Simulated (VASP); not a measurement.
# Ca3Zn8P8 (a cell with a defect) in VASP: further runs, part 2 of 3

VASP 6.6.1. The steps go on from the part before.

**3. Single point, PBE**

File INCAR:

```
SYSTEM = Ca3Zn8P8
  PREC = Accurate
  ENCUT = 520
  EDIFF = 1E-6
  ISMEAR = -1
  SIGMA = 0.1
  LREAL = Auto
  LASPH = .True.
  NELM = 100
  ALGO = Fast
  ISIF = 2
  LWAVE = .False.
  LCHARG = .True.
  GGA = PE
  LELF = .True.
  LVHAR = .True.
  NBANDS = 98
```

File KPOINTS:

```
regular mesh
0
Gamma
  2 2 2
  0 0 0
```

File POSCAR:

```
Ca3Zn8P8
1.0
    4.0696161400      7.0487819200      0.0000000000
   -4.0696160000      7.0487818400      0.0000000000
    0.0000000000      0.0000000000      6.8895240000
Zn P Ca
8 8 3
Direct
    0.1489629659      0.1650342662      0.6258544132
    0.3424540917      0.3325182766      0.3710355026
    0.1452149695      0.6878865680      0.6256094035
    0.3461366133      0.8237155909      0.3552227991
    0.6567332128      0.1754040388      0.6298083873
    0.8539621016      0.3334985295      0.3752445017
    0.6530431596      0.6702752747      0.6456366216
    0.8502140676      0.8144043300      0.3750113941
    0.1853230755      0.1618299562      0.2478561654
    0.2902401725      0.3590002326      0.7049385415
    0.1784855111      0.6565861537      0.2528772670
    0.3194328693      0.8401970015      0.7187574933
    0.7089355841      0.1496388591      0.2959110092
    0.8206912553      0.3354912057      0.7479862179
    0.6797492769      0.6600280293      0.2820987343
    0.8138529163      0.8475826623      0.7530221246
    0.0207579259     -0.0108325232      0.0012317252
   -0.0215583169      0.5103176628     -0.0003672242
    0.4995451781      0.1593646967      0.0004547484
```

Potentials or basis: VASP PAW PBE potentials, release 64 (Zn, P, Ca_sv).

The run is started by

```
> cat potpaw_PBE.64/Zn/POTCAR potpaw_PBE.64/P/POTCAR potpaw_PBE.64/Ca_sv/POTCAR > POTCAR
> mpirun -np 1 vasp_std > vasp.out
```

OUTCAR:

```text
SYSTEM = Ca3Zn8P8
   PREC = Accurate
   ENCUT = 520
   EDIFF = 1E-6
   ISMEAR = -1
   LREAL = Auto
   LASPH = .True.
   NELM = 100
   ISIF = 2
   GGA = PE

 ion  position               nearest neighbor table
   1  0.149  0.165  0.626-  12 2.38  10 2.43  14 2.46   9 2.62   6 2.71
   2  0.342  0.333  0.371-  10 2.33  11 2.43   9 2.46  13 2.63   5 2.84  19 2.89
   3  0.145  0.688  0.626-  10 2.39  12 2.39  16 2.50  11 2.58   8 2.71   4 3.03
   4  0.346  0.824  0.355-  15 2.41  11 2.46   9 2.50  12 2.51   7 2.95   3 3.03
   5  0.657  0.175  0.630-  13 2.33  14 2.42  16 2.46  10 2.63   2 2.84  19 2.89
   6  0.854  0.333  0.375-  13 2.39  15 2.39   9 2.50  14 2.58   1 2.71   7 3.03
   7  0.653  0.670  0.646-  12 2.41  14 2.46  16 2.50  15 2.51   4 2.95   6 3.03
   8  0.850  0.814  0.375-  15 2.38  13 2.43  11 2.46  16 2.62   3 2.71
   9  0.185  0.162  0.248-   2 2.46   6 2.50   4 2.50   1 2.62  17 2.92  18 3.00  19 3.07
  10  0.290  0.359  0.705-   2 2.33   3 2.39   1 2.43  19 2.63   5 2.63  18 2.99
  11  0.178  0.657  0.253-   2 2.43   8 2.46   4 2.46   3 2.58  17 2.92  18 3.01
  12  0.319  0.840  0.719-   1 2.38   3 2.39   7 2.41   4 2.51  17 2.87
  13  0.709  0.150  0.296-   5 2.33   6 2.39   8 2.43  19 2.63   2 2.63  17 2.99
  14  0.821  0.335  0.748-   5 2.42   1 2.46   7 2.46   6 2.58  18 2.92  17 3.01
  15  0.680  0.660  0.282-   8 2.38   6 2.39   4 2.41   7 2.51  18 2.87
  16  0.814  0.848  0.753-   5 2.46   3 2.50   7 2.50   8 2.62  18 2.92  17 3.00  19 3.07
  17  0.021  0.989  0.001-  12 2.87  11 2.92   9 2.92  13 2.99  16 3.00  14 3.01
  18  0.978  0.510  1.000-  15 2.87  14 2.92  16 2.92  10 2.99   9 3.00  11 3.01
  19  0.500  0.159  0.000-  13 2.63  10 2.63   2 2.89   5 2.89   9 3.07  16 3.07

  LATTYP: Found a hexagonal cell.
 ALAT       =     8.1392321392
 C/A-ratio  =     0.8464587178

  Lattice vectors:

 A1 = (   4.0696160000,  -7.0487818400,   0.0000000000)
 A2 = (   4.0696161400,   7.0487819200,   0.0000000000)
 A3 = (   0.0000000000,   0.0000000000,   6.8895240000)

Analysis of symmetry for initial positions (statically):
=====================================================================
 Subroutine PRICEL returns:
 Original cell was already a primitive cell.

 Routine SETGRP: Setting up the symmetry group for a
 hexagonal supercell.

 Subroutine GETGRP returns: Found  1 space group operations
 (whereof  1 operations were pure point group operations)
 out of a pool of 24 trial point group operations.

The static configuration has the point symmetry C_1 .

Analysis of symmetry for dynamics (positions and initial velocities):
=====================================================================
 Subroutine PRICEL returns:
 Original cell was already a primitive cell.

 Routine SETGRP: Setting up the symmetry group for a
 hexagonal supercell.

 Subroutine GETGRP returns: Found  1 space group operations
 (whereof  1 operations were pure point group operations)
 out of a pool of 24 trial point group operations.

The dynamic configuration has the point symmetry C_1 .

 Subroutine INISYM returns: Found  1 space group operations
 (whereof  1 operations are pure point group operations),
 and found     1 'primitive' translations

----------------------------------------------------------------------------------------

                                     Primitive cell

  volume of cell :     395.2635

  direct lattice vectors                    reciprocal lattice vectors
     4.069616140  7.048781920  0.000000000     0.122861712  0.070934241  0.000000000
    -4.069616000  7.048781840  0.000000000    -0.122861713  0.070934243  0.000000000
     0.000000000  0.000000000  6.889524000     0.000000000  0.000000000  0.145147909

  length of vectors
[... 85 lines left out ...]
   dimension x,y,z NGXF=   128 NGYF=  128 NGZF=  108
   ions per type =               8   8   3
   NGX,Y,Z   is equivalent  to a cutoff of  13.07, 13.07, 13.03 a.u.
   NGXF,Y,Z  is equivalent  to a cutoff of  26.14, 26.14, 26.06 a.u.
 SYSTEM =  Ca3Zn8P8
   PREC   = accura    normal or accurate (medium, high low for compatibility)
   ISTART =      0    job   : 0-new  1-cont  2-samecut
   ICHARG =      2    charge: 1-file 2-atom 10-const
   ISPIN  =      1    spin polarized calculation?
   LNONCOLLINEAR =      F non collinear calculations
   LSORBIT =      F    spin-orbit coupling
   LASPH  =      T    aspherical Exc in radial PAW
   ENCUT  =  520.0 eV  38.22 Ry    6.18 a.u.  15.13 15.13 12.81*2*pi/ulx,y,z
   NELM   =    100;   NELMIN=  2; NELMDL= -5     # of ELM steps
   EDIFF  = 0.1E-05   stopping-criterion for ELM
   LREAL  =      T    real-space projection
   EDIFFG = 0.1E-04   stopping-criterion for IOM
   NSW    =      0    number of steps for IOM
   IBRION =     -1    ionic relax: 0-MD 1-quasi-New 2-CG
   NFREE  =      0    steps in history (QN), initial steepest desc. (CG)
   ISIF   =      2    stress and relaxation
   ISYM   =      2    0-nonsym 1-usesym 2-fastsym
   POTIM  = 0.5000    time-step for ionic-motion
   TEBEG  =    0.0;   TEEND  =   0.0 temperature during run
   PSTRESS=    0.0 pullay stress
   NELECT =     166.0000    total number of electrons
   NUPDOWN=      -1.0000    fix difference up-down
   EMIN   =  10.00;   EMAX   =-10.00  energy-range for DOS
   EFERMI =   0.00;   METHOD = LEGACY
   ISMEAR =    -1;   SIGMA  =   0.10  broadening in eV -4-tet -1-fermi 0-gaus
   EFERMI_NEDOS =   21; number of points for ismear=-14 and -15
   IALGO  =     68    algorithm
   IMIX   =      4    mixing-type and parameters
     AMIX     =   0.40;   BMIX     =  1.00
     AMIX_MAG =   1.60;   BMIX_MAG =  1.00
  volume/ion in A,a.u.               =      20.80       140.39
  Fermi-wavevector in a.u.,A,eV,Ry     =   1.225976  2.316759 20.449788  1.503017
  Thomas-Fermi vector in A             =   2.360994
   LORBIT       =      0    0 simple, 1 ext, 2 COOP (PROOUT), +10 PAW based schemes
   GGA     = PE    functional components
   LHFCALC =     F    Hartree Fock is set to
   AEXX    =    0.0000 exact exchange contribution
   IVDW    =     0    specifies the selected vdW correction
   LEPSILON=     F    determine dielectric tensor
   LRPA    =     F    only Hartree local field effects (RPA)
 non-spin polarized calculation
 RMM-DIIS sequential band-by-band and
  energy-cutoff  :      520.00
  volume of cell :      395.26
 maximum number of plane-waves:     10682
 NGX is ok and might be reduce to    64
   NGX = 31   NGY = 31   NGZ = 25

 number of electron     166.0000011 magnetization

 Free energy of the ion-electron system (eV)
  ---------------------------------------------------
  ext. energy  EPLUGINS =         0.00000000
  ---------------------------------------------------
  free energy    TOTEN  =       -65.95142917 eV

  energy without entropy =      -65.73914048  energy(sigma->0) =      -65.84528483

 E-fermi :   2.8738     XC(G=0):  -9.5934

 val. band max:        2.8530310210   @ k =  -0.0000   0.5000   0.0000
 cond. band min:       2.9255711096   @ k =   0.0000   0.0000   0.5000
 fundamental gap:      0.0725400887
 Fermi energy:         2.8738407360

 k-point     1 :       0.0000    0.0000    0.0000
  band No.  band energies     occupation
      1     -37.5209      2.00000
      2     -37.3882      2.00000
      3     -37.3853      2.00000
      4     -18.6287      2.00000
      5     -18.6238      2.00000
      6     -18.5840      2.00000
[... 773 lines left out ...]
     94       6.5905      0.00000
     95       6.6590      0.00000
 [bands above 95 left out]

------------------------ aborting loop because EDIFF is reached ----------------------------------------

  FORCE on cell =-STRESS in cart. coord.  units (eV):
  Direction    XX          YY          ZZ          XY          YZ          ZX
  --------------------------------------------------------------------------------------
  -------------------------------------------------------------------------------------
  Total       -3.7767780     -4.0276320      8.9878861      0.2173486      2.0211770      3.4994120
  in kB      -15.3089469    -16.3257688     36.4318660      0.8810099      8.1927219     14.1846600
  external PRESSURE =       1.5990501 kB  Pullay stress =       0.0000000 kB

 VOLUME and BASIS-vectors are now :
 -----------------------------------------------------------------------------
  energy-cutoff  :      520.00
  volume of cell :      395.26
      direct lattice vectors                 reciprocal lattice vectors
     4.069616140  7.048781920  0.000000000     0.122861712  0.070934241  0.000000000
    -4.069616000  7.048781840  0.000000000    -0.122861713  0.070934243  0.000000000
     0.000000000  0.000000000  6.889524000     0.000000000  0.000000000  0.145147909

 POSITION                                       TOTAL-FORCE (eV/Angst)
 -----------------------------------------------------------------------------------
     -0.06540      2.21330      4.31184        -0.014000      0.116634      0.007714
      0.04044      4.75773      2.55626        -0.045652      0.118651     -0.067692
     -2.20846      5.87235      4.31015        -0.027155      0.030235      0.009606
     -1.94356      8.24603      2.44732        -0.014560      0.016375      0.005006
      1.95882      5.86555      4.33908        -0.079566      0.097586      0.069982
      2.11809      8.37015      2.58526        -0.013606      0.038828     -0.009277
[... 11 lines left out ...]
      1.90509     10.49394      6.88699        -0.008982      0.063590      0.000424
      1.38440      4.64451      0.00313         0.675865     -1.168416     -0.001645
 -----------------------------------------------------------------------------------
    total drift:                                0.001489      0.002219     -0.000092

  FREE ENERGIE OF THE ION-ELECTRON SYSTEM (eV)
  ---------------------------------------------------
  free  energy   TOTEN  =       -65.9514291721 eV

  energy  without entropy=      -65.7391404799  energy(sigma->0) =      -65.84528483
```

It took 18 min on 1 thread of Intel Xeon Platinum 8559C (Emerald Rapids), shared host; peak memory 0.6 GiB.

Results:

| Quantity | Value |
| --- | --- |
| Free energy | -65.9514 eV |
| Pressure | 0.2 GPa |
| Largest force | 1.350 eV/Å |
| Band gap on the k mesh | zero (bands 83 and 84 overlap by 0.76 eV) |

Forces in eV/Å, atoms in the order of the input:
```
Zn  -0.014  0.117  0.008
Zn  -0.046  0.119 -0.068
Zn  -0.027  0.030  0.010
Zn  -0.015  0.016  0.005
Zn  -0.080  0.098  0.070
Zn  -0.014  0.039 -0.009
Zn  -0.007  0.021 -0.005
Zn  -0.093  0.071 -0.009
P   -0.001  0.028 -0.018
P    0.067  0.175  0.122
P   -0.126  0.053  0.043
P   -0.002  0.077  0.040
P   -0.184  0.031 -0.124
P    0.016  0.136 -0.042
P   -0.066  0.040 -0.039
P   -0.024  0.016  0.018
Ca  -0.051  0.039 -0.001
Ca  -0.009  0.064  0.000
Ca   0.676 -1.168 -0.002
```

Stress tensor (GPa, compression positive):
```
-1.53  0.09  1.42
 0.09 -1.63  0.82
 1.42  0.82  3.64
```

Caveat: the k points lie up to 0.46 Å⁻¹ apart, too coarse for converged energies and pressures of a metal.

(Continued in part 3 of 3.)
